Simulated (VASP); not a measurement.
# BaO in VASP: single point with PBE

Aim: the single point of BaO with PBE.

All numbers are computed with VASP 6.6.1; they aren't measurements. Logs are shortened: lines on timing, memory, paths and dates and some standing lists are left out, and cuts for length are marked.

### Step 1. The cell of the first run

The cell holds a slab with vacuum, 8 atoms: a = 3.941 Å, b = 3.941 Å, c = 29.290 Å, α = 90.00°, β = 90.00°, γ = 90.00°.

### Step 2. Single point, PBE

INCAR

```
SYSTEM = BaO
PREC = Accurate
ENCUT = 520
EDIFF = 1E-6
ISMEAR = 0
SIGMA = 0.05
LREAL = .False.
LASPH = .True.
NELM = 120
ALGO = Normal
ISIF = 2
LWAVE = .False.
LCHARG = .False.
LDIPOL = .True.
IDIPOL = 3
DIPOL = 0.5 0.5 0.331
GGA = PE
NBANDS = 42
GGA_COMPAT = .False.
NELMDL = -8
```

KPOINTS

```
Automatic mesh
0
Gamma
  8 8 1
  0 0 0
```

POSCAR

```
BaO
1.0
    3.9414296015      0.0000000000      0.0000000000
    0.0000000000      3.9414296015      0.0000000000
    0.0000000000      0.0000000000     29.2904672871
Ba O
4 4
Direct
    0.0000000000      0.0000000000      0.1892757314
    0.5000000000      0.5000000000      0.2825924414
    1.0000000000      1.0000000000      0.3800734312
    0.5000000000      0.5000000000      0.4742009885
    0.5000000000      0.5000000000      0.1950753461
    0.0000000000      1.0000000000      0.2774360180
    0.5000000000      0.5000000000      0.3840258197
    0.0000000000      1.0000000000      0.4664343627
```

Potentials or basis: VASP PAW PBE potentials, release 64 (Ba_sv, O).

Run with:

```console
cat potpaw_PBE.64/Ba_sv/POTCAR potpaw_PBE.64/O/POTCAR > POTCAR
mpirun -np 1 vasp_std > vasp.out
```

OUTCAR:

```text
SYSTEM = BaO
   PREC = Accurate
   ENCUT = 520
   EDIFF = 1E-6
   ISMEAR = 0
   LREAL = .False.
   LASPH = .True.
   NELM = 120
   ISIF = 2
   GGA = PE
   NELMDL = -8

 ion  position               nearest neighbor table
   1  0.000  0.000  0.189-   6 2.58   5 2.79   5 2.79   5 2.79   5 2.79   2 3.90   2 3.90   2 3.90
                             2 3.90
   2  0.500  0.500  0.283-   5 2.56   6 2.79   6 2.79   6 2.79   6 2.79   7 2.97   1 3.90   1 3.90
                             1 3.90   1 3.90   3 3.99   3 3.99   3 3.99   3 3.99
   3  0.000  0.000  0.380-   8 2.53   7 2.79   7 2.79   7 2.79   7 2.79   6 3.01   4 3.92   4 3.92
                             4 3.92   4 3.92   2 3.99   2 3.99   2 3.99   2 3.99
   4  0.500  0.500  0.474-   7 2.64   8 2.80   8 2.80   8 2.80   8 2.80   3 3.92   3 3.92   3 3.92
                             3 3.92
   5  0.500  0.500  0.195-   2 2.56   1 2.79   1 2.79   1 2.79   1 2.79
   6  0.000  0.000  0.277-   1 2.58   2 2.79   2 2.79   2 2.79   2 2.79   3 3.01
   7  0.500  0.500  0.384-   4 2.64   3 2.79   3 2.79   3 2.79   3 2.79   2 2.97
   8  0.000  0.000  0.466-   3 2.53   4 2.80   4 2.80   4 2.80   4 2.80

  LATTYP: Found a simple tetragonal cell.
 ALAT       =     3.9414296015
 C/A-ratio  =     7.4314323097

  Lattice vectors:

 A1 = (   3.9414296015,   0.0000000000,   0.0000000000)
 A2 = (   0.0000000000,   3.9414296015,   0.0000000000)
 A3 = (   0.0000000000,   0.0000000000,  29.2904672871)

Analysis of symmetry for initial positions (statically):
=====================================================================
 Subroutine PRICEL returns:
 Original cell was already a primitive cell.

 Routine SETGRP: Setting up the symmetry group for a
 simple tetragonal supercell.

 Subroutine GETGRP returns: Found  8 space group operations
 (whereof  8 operations were pure point group operations)
 out of a pool of 16 trial point group operations.

The static configuration has the point symmetry C_4v.

Analysis of symmetry for dynamics (positions and initial velocities):
=====================================================================
 Subroutine PRICEL returns:
 Original cell was already a primitive cell.

 Routine SETGRP: Setting up the symmetry group for a
 simple tetragonal supercell.

 Subroutine GETGRP returns: Found  8 space group operations
 (whereof  8 operations were pure point group operations)
 out of a pool of 16 trial point group operations.

The dynamic configuration has the point symmetry C_4v.

 Subroutine INISYM returns: Found  8 space group operations
 (whereof  8 operations are pure point group operations),
 and found     1 'primitive' translations

----------------------------------------------------------------------------------------

                                     Primitive cell

  volume of cell :     455.0235

  direct lattice vectors                    reciprocal lattice vectors
     3.941429601  0.000000000  0.000000000     0.253715048  0.000000000  0.000000000
     0.000000000  3.941429601  0.000000000     0.000000000  0.253715048  0.000000000
     0.000000000  0.000000000 29.290467287     0.000000000  0.000000000  0.034140800

  length of vectors
     3.941429601  3.941429601 29.290467287     0.253715048  0.253715048  0.034140800

  position of ions in fractional coordinates (direct lattice)
     0.000000000  0.000000000  0.189275731
     0.500000000  0.500000000  0.282592441
     0.000000000  0.000000000  0.380073431
     0.500000000  0.500000000  0.474200989
     0.500000000  0.500000000  0.195075346
     0.000000000  0.000000000  0.277436018
     0.500000000  0.500000000  0.384025820
     0.000000000  0.000000000  0.466434363

  ion indices of the primitive-cell ions
   primitive index   ion index
                 1           1
                 2           2
                 3           3
                 4           4
                 5           5
                 6           6
                 7           7
                 8           8

----------------------------------------------------------------------------------------

 KPOINTS: Automatic mesh

Automatic generation of k-mesh.
 Grid dimensions read from file:
 generate k-points for:    8    8    1

 Generating k-lattice:

  Cartesian coordinates                     Fractional coordinates (reciprocal lattice)
     0.031714381  0.000000000  0.000000000     0.125000000  0.000000000  0.000000000
     0.000000000  0.031714381  0.000000000     0.000000000  0.125000000  0.000000000
     0.000000000  0.000000000  0.034140800     0.000000000  0.000000000  1.000000000

  Length of vectors
     0.031714381  0.031714381  0.034140800

  Shift w.r.t. Gamma in fractional coordinates (k-lattice)
     0.000000000  0.000000000  0.000000000

 Subroutine IBZKPT returns following result:
 ===========================================

 Found     15 irreducible k-points:

 Following reciprocal coordinates:
            Coordinates               Weight
  0.000000  0.000000  0.000000      1.000000
  0.125000  0.000000  0.000000      4.000000
  0.250000  0.000000  0.000000      4.000000
  0.375000  0.000000  0.000000      4.000000
  0.500000  0.000000  0.000000      2.000000
  0.125000  0.125000  0.000000      4.000000
  0.250000  0.125000  0.000000      8.000000
  0.375000  0.125000  0.000000      8.000000
  0.500000  0.125000  0.000000      4.000000
  0.250000  0.250000  0.000000      4.000000
  0.375000  0.250000  0.000000      8.000000
  0.500000  0.250000  0.000000      4.000000
  0.375000  0.375000  0.000000      4.000000
  0.500000  0.375000  0.000000      4.000000
  0.500000  0.500000  0.000000      1.000000
   k-points           NKPTS =     15   k-points in BZ     NKDIM =     15   number of bands    NBANDS=     42
   number of dos      NEDOS =    301   number of ions     NIONS =      8
   total plane-waves  NPLWV = 201600
   dimension x,y,z NGX =    30 NGY =   30 NGZ =  224
   dimension x,y,z NGXF=    60 NGYF=   60 NGZF=  448
   ions per type =               4   4
   NGX,Y,Z   is equivalent  to a cutoff of  12.65, 12.65, 12.71 a.u.
   NGXF,Y,Z  is equivalent  to a cutoff of  25.31, 25.31, 25.43 a.u.
 SYSTEM =  BaO
   PREC   = accura    normal or accurate (medium, high low for compatibility)
   ISTART =      0    job   : 0-new  1-cont  2-samecut
   ICHARG =      2    charge: 1-file 2-atom 10-const
   ISPIN  =      1    spin polarized calculation?
   LNONCOLLINEAR =      F non collinear calculations
   LSORBIT =      F    spin-orbit coupling
   LASPH  =      T    aspherical Exc in radial PAW
   ENCUT  =  520.0 eV  38.22 Ry    6.18 a.u.   7.33  7.33 54.46*2*pi/ulx,y,z
   NELM   =    120;   NELMIN=  2; NELMDL= -8     # of ELM steps
   EDIFF  = 0.1E-05   stopping-criterion for ELM
   LREAL  =      F    real-space projection
   EDIFFG = 0.1E-04   stopping-criterion for IOM
   NSW    =      0    number of steps for IOM
   IBRION =     -1    ionic relax: 0-MD 1-quasi-New 2-CG
   NFREE  =      0    steps in history (QN), initial steepest desc. (CG)
   ISIF   =      2    stress and relaxation
   ISYM   =      2    0-nonsym 1-usesym 2-fastsym
   POTIM  = 0.5000    time-step for ionic-motion
   TEBEG  =    0.0;   TEEND  =   0.0 temperature during run
   PSTRESS=    0.0 pullay stress
   NELECT =      64.0000    total number of electrons
   NUPDOWN=      -1.0000    fix difference up-down
   EMIN   =  10.00;   EMAX   =-10.00  energy-range for DOS
   EFERMI =   0.00;   METHOD = LEGACY
   ISMEAR =     0;   SIGMA  =   0.05  broadening in eV -4-tet -1-fermi 0-gaus
   EFERMI_NEDOS =   21; number of points for ismear=-14 and -15
   IALGO  =     38    algorithm
   IMIX   =      4    mixing-type and parameters
     AMIX     =   0.40;   BMIX     =  1.00
     AMIX_MAG =   1.60;   BMIX_MAG =  1.00
  volume/ion in A,a.u.               =      56.88       383.83
  Fermi-wavevector in a.u.,A,eV,Ry     =   0.851380  1.608875  9.862159  0.724848
  Thomas-Fermi vector in A             =   1.967504
   LORBIT       =      0    0 simple, 1 ext, 2 COOP (PROOUT), +10 PAW based schemes
   GGA     = PE    functional components
   LHFCALC =     F    Hartree Fock is set to
   AEXX    =    0.0000 exact exchange contribution
   IVDW    =     0    specifies the selected vdW correction
   LEPSILON=     F    determine dielectric tensor
   LRPA    =     F    only Hartree local field effects (RPA)
 non-spin polarized calculation
 Gauss-broadening in eV      SIGMA  =   0.05
  energy-cutoff  :      520.00
  volume of cell :      455.02
 maximum number of plane-waves:     12349
 NGX is ok and might be reduce to    30
   NGX = 15   NGY = 15   NGZ =109

 number of electron      63.9999996 magnetization

 dipolmoment           0.000000      0.000000     -0.048584 electrons x Angstroem

 Free energy of the ion-electron system (eV)
  ---------------------------------------------------
  ext. energy  EPLUGINS =         0.00000000
  ---------------------------------------------------
  free energy    TOTEN  =       -46.63607140 eV

  energy without entropy =      -46.63607140  energy(sigma->0) =      -46.63607140

 E-fermi :  -0.8123     XC(G=0):  -4.0932

 val. band max:       -1.0574952647   @ k =   0.5000   0.5000   0.0000
 cond. band min:       0.5321518149   @ k =   0.0000   0.0000   0.0000
 fundamental gap:      1.5896470796
 Fermi energy:        -0.8123322725

 k-point     1 :       0.0000    0.0000    0.0000
  band No.  band energies     occupation
      1     -27.4599      2.00000
      2     -27.0007      2.00000
      3     -26.8540      2.00000
      4     -26.6895      2.00000
      5     -16.4784      2.00000
      6     -16.4155      2.00000
[... 34 lines left out ...]
     41       3.3173      0.00000
     42       3.6103      0.00000
[... 589 lines left out ...]
      2     -26.8240      2.00000
      3     -26.6900      2.00000
      4     -26.5929      2.00000
      5     -16.5236      2.00000
      6     -16.4712      2.00000
[... 34 lines left out ...]
     41       4.7415      0.00000
     42       5.0586      0.00000

------------------------ aborting loop because EDIFF is reached ----------------------------------------

 vacuum level on the upper side and lower side of the slab       (xc-potential included)        -0.414         0.139

  FORCE on cell =-STRESS in cart. coord.  units (eV):
  Direction    XX          YY          ZZ          XY          YZ          ZX
  --------------------------------------------------------------------------------------
  -------------------------------------------------------------------------------------
  Total       -0.9793833     -0.9793833      1.5032284      0.0000000      0.0000000      0.0000000
  in kB       -3.4484937     -3.4484937      5.2929978      0.0000000      0.0000000      0.0000000
  external PRESSURE =      -0.5346632 kB  Pullay stress =       0.0000000 kB

 VOLUME and BASIS-vectors are now :
 -----------------------------------------------------------------------------
  energy-cutoff  :      520.00
  volume of cell :      455.02
      direct lattice vectors                 reciprocal lattice vectors
     3.941429601  0.000000000  0.000000000     0.253715048  0.000000000  0.000000000
     0.000000000  3.941429601  0.000000000     0.000000000  0.253715048  0.000000000
     0.000000000  0.000000000 29.290467287     0.000000000  0.000000000  0.034140800

 POSITION                                       TOTAL-FORCE (eV/Angst)
 -----------------------------------------------------------------------------------
      0.00000      0.00000      5.54397        -0.000000     -0.000000     -0.200922
      1.97071      1.97071      8.27726        -0.000000     -0.000000      0.032643
      0.00000      0.00000     11.13253         0.000000      0.000000     -0.347966
      1.97071      1.97071     13.88957        -0.000000      0.000000     -0.230758
      1.97071      1.97071      5.71385        -0.000000      0.000000     -0.088055
      0.00000      0.00000      8.12623         0.000000      0.000000      0.164587
      1.97071      1.97071     11.24830        -0.000000      0.000000      0.199070
      0.00000      0.00000     13.66208        -0.000000      0.000000      0.471401
 -----------------------------------------------------------------------------------
    total drift:                                0.000000      0.000000      0.000083

  FREE ENERGIE OF THE ION-ELECTRON SYSTEM (eV)
  ---------------------------------------------------
  free  energy   TOTEN  =       -46.6360713994 eV

  energy  without entropy=      -46.6360713994  energy(sigma->0) =      -46.63607140

 vacuum level on the upper side and lower side of the slab         1.380         1.943
```

It took 14 min on 1 thread of Oxide Virtual Turin-like, shared host; peak memory 0.57 GiB.

What came out:

| Item | Value |
| --- | --- |
| Free energy | -46.6361 eV |
| Largest force | 0.471 eV/Å |
| Band gap on the k mesh | 1.59 eV (least direct gap 1.66 eV) |

Forces on the atoms (eV/Å):
```
Ba   0.000  0.000 -0.201
Ba   0.000  0.000  0.033
Ba   0.000  0.000 -0.348
Ba   0.000  0.000 -0.231
O    0.000  0.000 -0.088
O    0.000  0.000  0.165
O    0.000  0.000  0.199
O    0.000  0.000  0.471
```

Caveat: spin-orbit coupling is left out, which moves the levels of the heavy elements.
